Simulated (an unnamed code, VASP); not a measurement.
## One calculation of Tl, two programs

```xyz
2
Lattice="3.6375 0.0000 0.0000 -1.8188 3.1502 0.0000 0.0000 0.0000 5.7162" Properties=species:S:1:pos:R:3 pbc="T T T"
Tl    0.0000    2.1001    1.4290
Tl    1.8188    1.0501    4.2871
```

Alike in both runs: task single point; functional PBE; k mesh 17 × 17 × 9; occupations fermi-dirac, width 0.1 eV; no spin polarisation.

|  | VASP | unnamed code |
| --- | --- | --- |
| version | VASP 6.6.1 | unnamed code |
| potentials or method | VASP PAW PBE potentials, release 64 (Tl_d) | plane waves (420 eV) with PAW, scalar-relativistic |
| plane-wave cutoff (eV) | 520 | 420 |
| valence electrons in the cell | 26 | 26 |

```tsv
	VASP	unnamed code	unnamed code less VASP
pressure (GPa)	-1.0	-0.9	+0.06
traceless stress, the component that is largest in VASP (GPa)	0.05	0.05	+0.001
```

The functional is the same, so the differences come from potentials, cutoffs and numerics.

Neither program's run includes spin-orbit coupling.
